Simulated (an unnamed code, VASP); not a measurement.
## Two plane-wave programs on YAl3N4

File INCAR:

```
PREC = Accurate ; ENCUT = 600
EDIFF = 1E-6 ; ISMEAR = 0
SIGMA = 0.1 ; LREAL = False
LASPH = True ; NELM = 120
ALGO = Normal ; ISIF = 2
LWAVE = False ; LCHARG = True
GGA = PE ; LELF = True
LVHAR = True ; NBANDS = 30
GGA_COMPAT = False
```

File KPOINTS:

```
regular mesh
0
Gamma
  6 6 6
```

The input POSCAR:

```
YAl3N4
1.0
   -3.2840000000      0.0000000000      0.0000000000
    0.0000000000      5.6880548521      0.0000000000
    1.6420000000     -2.8440274260     -5.1865000000
Y Al N
1 3 4
Direct
    0.0000000000      0.3333333300      0.0000000000
    0.5000000000      0.8333333300      0.0000000000
    0.7500000000      0.4166666700      0.5000000000
    0.2500000000      0.9166666700      0.5000000000
    0.8090000000      0.1423333300      0.6180000000
    0.3090000000      0.6423333300      0.6180000000
    0.5590000000      0.2256666700      0.1180000000
    0.0590000000      0.7256666700      0.1180000000
```

Input for the unnamed code:

```yaml
crystal:
  lattice:
    - [-3.284, 0.0, 0.0]
    - [0.0, 5.6880548521, 0.0]
    - [1.642, -2.844027426, -5.1865]
  atoms:
    - { symbol: "Y", position: [0.0, 0.33333333, 0.0] }
    - { symbol: Al, position: [0.5, 0.83333333, 0.0] }
    - { symbol: Al, position: [0.75, 0.41666667, 0.5] }
    - { symbol: Al, position: [0.25, 0.91666667, 0.5] }
    - { symbol: "N", position: [0.809, 0.14233333, 0.618] }
    - { symbol: "N", position: [0.309, 0.64233333, 0.618] }
    - { symbol: "N", position: [0.559, 0.22566667, 0.118] }
    - { symbol: "N", position: [0.059, 0.72566667, 0.118] }
basis:
  ecutwfc: 420
kpoints:
  mp_grid: { grid: [6, 6, 6] }
hamiltonian:
  xc: pbe
  pseudopotentials: { kind: paw, paw: { folder: soft_1 } }
scf:
  occupations: { method: gaussian, width: 0.1 }
output:
  forces: true
  stress: true
  eigenvalues: true
```

Alike in both runs: task single point; functional PBE; k mesh 6 × 6 × 6; occupations gaussian, width 0.1 eV; no spin polarisation.

```csv
,VASP,unnamed code
version,VASP 6.6.1,unnamed code
potentials or method,"VASP PAW PBE potentials, release 64 (Y_sv, Al, N)","scalar-relativistic, plane waves, PAW"
plane-wave cutoff (eV),600,420
valence electrons in the cell,40,40
```

```tsv
	VASP	unnamed code	unnamed code less VASP
gap on the k mesh at the Fermi level (eV)	2.28	2.28	-0.004
least direct gap on the mesh (eV)	2.99	2.99	-0.003
pressure (GPa)	11.2	11.6	+0.33
traceless stress, the component that is largest in VASP (GPa)	0.92	0.90	-0.022
rms of the force components (eV/Å)	2.137	2.140	+0.0033
```

Atom by atom the forces differ by 0.005 eV/Å (rms over components). The functional is the same, so the differences come from potentials, cutoffs and numerics.

Cost of the runs:

|  | unnamed code | VASP |
| --- | --- | --- |
| wall time | 3.4 s | not given |
| run on | 8 threads | 1 core |
| processor | Arm Neoverse V2 | virtual AMD Turin |
| launch command | `dft run input.yaml --threads 8 --pin off --max-ram 22528MiB --backend cpu --events-out ev --progress --plain --runs-dir out` | `mpirun -np 1 vasp_std > vasp.out` |

Each run was timed once on a host shared with other jobs, which can slow it. A time includes anything else that the run computed. The unnamed code was a development build.
